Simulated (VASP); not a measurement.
# CS2 (F-43m) in VASP: a series of runs

Runs on CS2. Level: PBE+D3(BJ). Tasks: single point.

Everything below comes from runs of VASP 6.6.1. Logs are shortened: lines on timing, memory, paths and dates and some standing lists are left out, and cuts for length are marked.

## Step 1: The cell of the first run

The structure is cubic, space group F-43m (No. 216). The conventional cell has a = 6.442 Å, b = 6.442 Å, c = 6.442 Å, α = 90.00°, β = 90.00°, γ = 90.00°. C (site symmetry -43m) has 10 S at 2.79 to 3.22 Å within 3.7 Å. Within 3.7 Å of S (site symmetry -43m) lie 4 C at 2.79 Å and 4 S at 2.79 Å. Within 3.7 Å of S (site symmetry -43m) lie 4 S at 2.79 Å and 6 C at 3.22 Å.

The cell was generated, and may not be a known phase.

## Step 2: Single point, PBE+D3(BJ)

The input, INCAR:

```
SYSTEM = CS2
ALGO = Normal
EDIFF = 1E-6
ENCUT = 600
GGA = PE
GGA_COMPAT = .False.
ISIF = 2
ISMEAR = 0
IVDW = 12
LASPH = .True.
LCHARG = .False.
LREAL = .False.
LWAVE = .False.
NBANDS = 15
NELM = 120
PREC = Accurate
SIGMA = 0.1
```

The input, KPOINTS:

```
k-points
0
Gamma
  6 6 6
  0 0 0
```

The input, POSCAR:

```
CS2
1.0
    0.0000000000      3.2207839300      3.2207839300
    3.2207839300      0.0000000000      3.2207839300
    3.2207839300      3.2207839300      0.0000000000
C S
1 2
Direct
    0.7500000000      0.7500000000      0.7500000000
    0.0000000000      0.0000000000      0.0000000000
    0.2500000000      0.2500000000      0.2500000000
```

Potentials or basis: VASP PAW PBE potentials, release 64 (C, S).

On the command line:

```sh
cat potpaw_PBE.64/C/POTCAR potpaw_PBE.64/S/POTCAR > POTCAR
mpirun -np 1 vasp_std > vasp.out
```

OUTCAR:

```text
SYSTEM = CS2
   EDIFF = 1E-6
   ENCUT = 600
   GGA = PE
   ISIF = 2
   ISMEAR = 0
   IVDW = 12
   LASPH = .True.
   LREAL = .False.
   NELM = 120
   PREC = Accurate
 IVDW          = 12

 ion  position               nearest neighbor table
   1  0.750  0.750  0.750-
   2  0.000  0.000  0.000-   3 2.79   3 2.79   3 2.79   3 2.79
   3  0.250  0.250  0.250-   2 2.79   2 2.79   2 2.79   2 2.79

  LATTYP: Found a face centered cubic cell.
 ALAT       =     6.4415678600

  Lattice vectors:

 A1 = (   0.0000000000,   3.2207839300,   3.2207839300)
 A2 = (   3.2207839300,   0.0000000000,   3.2207839300)
 A3 = (   3.2207839300,   3.2207839300,   0.0000000000)

Analysis of symmetry for initial positions (statically):
=====================================================================
 Subroutine PRICEL returns:
 Original cell was already a primitive cell.

 Routine SETGRP: Setting up the symmetry group for a
 face centered cubic supercell.

 Subroutine GETGRP returns: Found 24 space group operations
 (whereof 24 operations were pure point group operations)
 out of a pool of 48 trial point group operations.

The static configuration has the point symmetry T_d .

Analysis of symmetry for dynamics (positions and initial velocities):
=====================================================================
 Subroutine PRICEL returns:
 Original cell was already a primitive cell.

 Routine SETGRP: Setting up the symmetry group for a
 face centered cubic supercell.

 Subroutine GETGRP returns: Found 24 space group operations
 (whereof 24 operations were pure point group operations)
 out of a pool of 48 trial point group operations.

The dynamic configuration has the point symmetry T_d .

 Subroutine INISYM returns: Found 24 space group operations
 (whereof 24 operations are pure point group operations),
 and found     1 'primitive' translations

----------------------------------------------------------------------------------------

                                     Primitive cell

  volume of cell :      66.8213

  direct lattice vectors                    reciprocal lattice vectors
     0.000000000  3.220783930  3.220783930    -0.155241708  0.155241708  0.155241708
     3.220783930  0.000000000  3.220783930     0.155241708 -0.155241708  0.155241708
     3.220783930  3.220783930  0.000000000     0.155241708  0.155241708 -0.155241708

  length of vectors
     4.554876315  4.554876315  4.554876315     0.268886527  0.268886527  0.268886527

  position of ions in fractional coordinates (direct lattice)
     0.750000000  0.750000000  0.750000000
     0.000000000  0.000000000  0.000000000
     0.250000000  0.250000000  0.250000000

  ion indices of the primitive-cell ions
   primitive index   ion index
                 1           1
                 2           2
                 3           3

----------------------------------------------------------------------------------------

 KPOINTS: k-points

Automatic generation of k-mesh.
 Grid dimensions read from file:
 generate k-points for:    6    6    6

 Generating k-lattice:

  Cartesian coordinates                     Fractional coordinates (reciprocal lattice)
    -0.025873618  0.025873618  0.025873618     0.166666667  0.000000000  0.000000000
     0.025873618 -0.025873618  0.025873618     0.000000000  0.166666667  0.000000000
     0.025873618  0.025873618 -0.025873618     0.000000000  0.000000000  0.166666667

  Length of vectors
     0.044814421  0.044814421  0.044814421

  Shift w.r.t. Gamma in fractional coordinates (k-lattice)
     0.000000000  0.000000000  0.000000000

 Subroutine IBZKPT returns following result:
 ===========================================

 Found     16 irreducible k-points:

 Following reciprocal coordinates:
            Coordinates               Weight
  0.000000  0.000000  0.000000      1.000000
  0.166667  0.000000  0.000000      8.000000
  0.333333  0.000000  0.000000      8.000000
  0.500000  0.000000  0.000000      4.000000
  0.166667  0.166667  0.000000      6.000000
  0.333333  0.166667  0.000000     24.000000
[... 8 lines left out ...]
 -0.333333  0.333333  0.166667     24.000000
 -0.333333  0.500000  0.166667     12.000000
   k-points           NKPTS =     16   k-points in BZ     NKDIM =     16   number of bands    NBANDS=     15
   number of dos      NEDOS =    301   number of ions     NIONS =      3
   total plane-waves  NPLWV =  46656
   dimension x,y,z NGX =    36 NGY =   36 NGZ =   36
   dimension x,y,z NGXF=    72 NGYF=   72 NGZF=   72
   ions per type =               1   2
   NGX,Y,Z   is equivalent  to a cutoff of  13.14, 13.14, 13.14 a.u.
   NGXF,Y,Z  is equivalent  to a cutoff of  26.28, 26.28, 26.28 a.u.
 SYSTEM =  CS2
   PREC   = accura    normal or accurate (medium, high low for compatibility)
   ISTART =      0    job   : 0-new  1-cont  2-samecut
   ICHARG =      2    charge: 1-file 2-atom 10-const
   ISPIN  =      1    spin polarized calculation?
   LNONCOLLINEAR =      F non collinear calculations
   LSORBIT =      F    spin-orbit coupling
   LASPH  =      T    aspherical Exc in radial PAW
   ENCUT  =  600.0 eV  44.10 Ry    6.64 a.u.   9.10  9.10  9.10*2*pi/ulx,y,z
   NELM   =    120;   NELMIN=  2; NELMDL= -5     # of ELM steps
   EDIFF  = 0.1E-05   stopping-criterion for ELM
   LREAL  =      F    real-space projection
   EDIFFG = 0.1E-04   stopping-criterion for IOM
   NSW    =      0    number of steps for IOM
   IBRION =     -1    ionic relax: 0-MD 1-quasi-New 2-CG
   NFREE  =      0    steps in history (QN), initial steepest desc. (CG)
   ISIF   =      2    stress and relaxation
   ISYM   =      2    0-nonsym 1-usesym 2-fastsym
   POTIM  = 0.5000    time-step for ionic-motion
   TEBEG  =    0.0;   TEEND  =   0.0 temperature during run
   PSTRESS=    0.0 pullay stress
   NELECT =      16.0000    total number of electrons
   NUPDOWN=      -1.0000    fix difference up-down
   EMIN   =  10.00;   EMAX   =-10.00  energy-range for DOS
   EFERMI =   0.00;   METHOD = LEGACY
   ISMEAR =     0;   SIGMA  =   0.10  broadening in eV -4-tet -1-fermi 0-gaus
   EFERMI_NEDOS =   21; number of points for ismear=-14 and -15
   IALGO  =     38    algorithm
   IMIX   =      4    mixing-type and parameters
     AMIX     =   0.40;   BMIX     =  1.00
     AMIX_MAG =   1.60;   BMIX_MAG =  1.00
  volume/ion in A,a.u.               =      22.27       150.31
  Fermi-wavevector in a.u.,A,eV,Ry     =   1.016584  1.921065 14.060844  1.033443
  Thomas-Fermi vector in A             =   2.149936
   LORBIT       =      0    0 simple, 1 ext, 2 COOP (PROOUT), +10 PAW based schemes
   GGA     = PE    functional components
   LHFCALC =     F    Hartree Fock is set to
   AEXX    =    0.0000 exact exchange contribution
   IVDW    =    12    specifies the selected vdW correction
   LEPSILON=     F    determine dielectric tensor
   LRPA    =     F    only Hartree local field effects (RPA)
 non-spin polarized calculation
 Gauss-broadening in eV      SIGMA  =   0.10
  energy-cutoff  :      600.00
  volume of cell :       66.82
 maximum number of plane-waves:      2252
   NGX = 19   NGY = 19   NGZ = 19

 number of electron      16.0000003 magnetization

 Free energy of the ion-electron system (eV)
  ---------------------------------------------------
  ext. energy  EPLUGINS =         0.00000000
  ---------------------------------------------------
  free energy    TOTEN  =        -9.05227295 eV

  energy without entropy =       -9.03838318  energy(sigma->0) =       -9.04532807

 E-fermi :   1.8992     XC(G=0):  -8.7465

 val. band max:        1.8740163472   @ k =   0.5000   0.1667   0.0000
 cond. band min:       1.9657699236   @ k =   0.5000   0.0000   0.0000
 fundamental gap:      0.0917535764
 Fermi energy:         1.8992146275

 k-point     1 :       0.0000    0.0000    0.0000
  band No.  band energies     occupation
      1     -12.1939      2.00000
      2      -8.2054      2.00000
      3      -5.9204      2.00000
      4      -0.9548      2.00000
      5      -0.9548      2.00000
      6      -0.9548      2.00000
      7       0.1943      2.00000
      8       0.1943      2.00000
      9       0.1943      2.00000
     10       3.2712      0.00000
     11       3.2712      0.00000
     12       3.2712      0.00000
     13       9.6386      0.00000
     14       9.6386      0.00000
     15       9.8963      0.00000

 k-point     2 :       0.1667    0.0000    0.0000
  band No.  band energies     occupation
      1     -12.0271      2.00000
      2      -8.4629      2.00000
      3      -6.1194      2.00000
      4      -1.2211      2.00000
      5      -1.2183      2.00000
      6      -1.2183      2.00000
      7       0.4936      2.00000
      8       0.4936      2.00000
      9       1.1355      2.00000
     10       3.0656      0.00000
     11       3.2438      0.00000
     12       3.2438      0.00000
     13      10.0131      0.00000
     14      10.0131      0.00000
     15      10.3034      0.00000

 k-point     3 :       0.3333    0.0000    0.0000
  band No.  band energies     occupation
      1     -11.5958      2.00000
      2      -9.0769      2.00000
      3      -6.5084      2.00000
      4      -1.5471      2.00000
      5      -1.5471      2.00000
      6      -1.0530      2.00000
      7       0.8017      2.00000
      8       0.8017      2.00000
      9       1.9733      0.29480
     10       3.1134      0.00000
     11       3.3638      0.00000
     12       3.3638      0.00000
     13      10.2852      0.00000
     14      10.6472      0.00000
     15      10.6472      0.00000
[... 199 lines left out ...]
 k-point    15 :      -0.3333    0.3333    0.1667
  band No.  band energies     occupation
      1     -10.8897      2.00000
      2      -9.8338      2.00000
      3      -6.9714      2.00000
      4      -2.4995      2.00000
      5      -1.4478      2.00000
      6      -0.7631      2.00000
      7       0.8039      2.00000
      8       2.0546      0.02797
      9       2.5153      0.00000
     10       3.1028      0.00000
     11       3.4343      0.00000
     12       3.6389      0.00000
     13       9.3332      0.00000
     14      11.3012      0.00000
     15      11.8620      0.00000

 k-point    16 :      -0.3333    0.5000    0.1667
  band No.  band energies     occupation
      1     -10.6501      2.00000
      2     -10.0806      2.00000
      3      -6.9909      2.00000
      4      -2.7056      2.00000
      5      -1.8335      2.00000
      6       0.0003      2.00000
      7       0.2673      2.00000
      8       2.6306      0.00000
      9       3.0395      0.00000
     10       3.0456      0.00000
     11       3.1966      0.00000
     12       3.5320      0.00000
     13       9.2288      0.00000
     14      11.4176      0.00000
     15      11.9959      0.00000

------------------------ aborting loop because EDIFF is reached ----------------------------------------

 Edisp (eV)   -0.63100

 E8    (eV) :    -0.2131

  FORCE on cell =-STRESS in cart. coord.  units (eV):
  Direction    XX          YY          ZZ          XY          YZ          ZX
  --------------------------------------------------------------------------------------
  -------------------------------------------------------------------------------------
  Total      -6.04251    -6.04251    -6.04251     0.00000     0.00000     0.00000
  in kB    -144.88156  -144.88156  -144.88156     0.00000     0.00000     0.00000
  external pressure =     -144.88 kB  Pullay stress =        0.00 kB

 VOLUME and BASIS-vectors are now :
 -----------------------------------------------------------------------------
  energy-cutoff  :      600.00
  volume of cell :       66.82
      direct lattice vectors                 reciprocal lattice vectors
     0.000000000  3.220783930  3.220783930    -0.155241708  0.155241708  0.155241708
     3.220783930  0.000000000  3.220783930     0.155241708 -0.155241708  0.155241708
     3.220783930  3.220783930  0.000000000     0.155241708  0.155241708 -0.155241708

 POSITION                                       TOTAL-FORCE (eV/Angst)
 -----------------------------------------------------------------------------------
      4.83118      4.83118      4.83118        -0.000000     -0.000000     -0.000000
      0.00000      0.00000      0.00000         0.000000      0.000000      0.000000
      1.61039      1.61039      1.61039         0.000000     -0.000000      0.000000
 -----------------------------------------------------------------------------------
    total drift:                                0.000000      0.000000      0.000000

  FREE ENERGIE OF THE ION-ELECTRON SYSTEM (eV)
  ---------------------------------------------------
  free  energy   TOTEN  =        -9.6832722108 eV

  energy  without entropy=       -9.6693824387  energy(sigma->0) =       -9.67632732
```

Wall time 16 s (1 thread of Intel Xeon 8481C, shared host); peak memory 0.21 GiB.

Results:

- Free energy: -9.6833 eV
- Pressure: -14.5 GPa
- Band gap on the k mesh: zero (bands 8 and 9 overlap by 2.44 eV)
- Dispersion energy per atom: -0.210 eV

Caveat: the cell stands under tension.

## Step 3: Single point, PBE+D3(BJ), collinear spin

This run uses another cell than the first one, of 14.13 Å³/atom.

The input, INCAR:

```
ALGO     = Normal         # electronic algorithm
EDIFF    = 1E-6           # SCF threshold, eV
ENCUT    = 600            # plane-wave cutoff, eV
GGA      = PE             # functional
GGA_COMPAT= False        
ISIF     = 2              # what is computed and relaxed
ISMEAR   = 0              # smearing method
ISPIN    = 2              # spin polarisation
IVDW     = 12             # dispersion correction
LASPH    = True           # aspherical terms in the spheres
LCHARG   = True           # write CHGCAR
LELF     = True           # ELF
LORBIT   = 11             # projections on sites
LREAL    = False          # projectors in reciprocal space
LVHAR    = True         
LWAVE    = False          # write WAVECAR
MAGMOM   = 1 0 0          # initial moments
NBANDS   = 19             # bands
NELM     = 200            # most SCF steps
PREC     = Accurate       # precision mode
SIGMA    = 0.1            # smearing width, eV
```

The input, KPOINTS:

```
k-points
0
Gamma
  6 6 6
```

The input, POSCAR:

```
CS2
1.0
    0.0000000000      2.7673951744      2.7673951744
    2.7673951744      0.0000000000      2.7673951744
    2.7673951744      2.7673951744      0.0000000000
C S
1 2
Direct
    0.2500000000      0.2500000000      0.2500000000
    0.0000000000      0.0000000000      0.0000000000
    0.7500000000      0.7500000000      0.7500000000
```

Potentials or basis: VASP PAW PBE potentials, release 64 (C, S).

On the command line:

```sh
cat potpaw_PBE.64/C/POTCAR potpaw_PBE.64/S/POTCAR > POTCAR
mpirun -np 1 vasp_std > vasp.out
```

Run time: 25 s. Hardware: 1 thread of Intel Xeon 8481C, shared host; peak memory 0.21 GiB.

Results (log left out):

```yaml
Free_energy: -11.2565 eV
Pressure: 0.2 GPa
Band_gap_on_the_k_mesh: zero (filled and empty bands overlap)
Net_moment: 0.00 μB per cell
Valence_electrons_inside_the_program's_atomic_spheres: C 2.06; S 3.40, 3.56
Dispersion_energy_per_atom: -0.303 eV
```

Levels at points of the mesh, in eV from the Fermi level:
Spin up:
| k point | band 5 | band 6 | band 7 | band 8 | band 9 | band 10 | band 11 | band 12 |
| --- | --- | --- | --- | --- | --- | --- | --- | --- |
| (0.00, 0.00, 0.00) | -4.82 | -4.82 | -3.39 | -3.39 | -3.39 | 1.88 | 1.88 | 1.88 |
| (0.50, 0.00, 0.00) | -6.01 | -3.04 | -2.48 | -2.48 | 1.06 | 2.72 | 2.72 | 3.07 |
| (0.50, 0.50, 0.00) | -7.53 | -3.41 | 0.57 | 1.05 | 1.05 | 2.26 | 3.08 | 3.08 |
Spin down:
```tsv
k point	band 4	band 5	band 6	band 7	band 8	band 9	band 10	band 11	band 12	band 13
(0.00, 0.00, 0.00)	-4.82	-4.82	-4.82	-3.39	-3.39	-3.39	1.88	1.88	1.88	6.41
(0.50, 0.00, 0.00)	-6.01	-6.01	-3.04	-2.48	-2.48	1.06	2.72	2.72	3.07	8.45
(0.50, 0.50, 0.00)	-7.53	-7.53	-3.41	0.57	1.05	1.05	2.26	3.08	3.08	7.31
```

The gap in the log of VASP goes by the Fermi energy; the results here count the filled bands.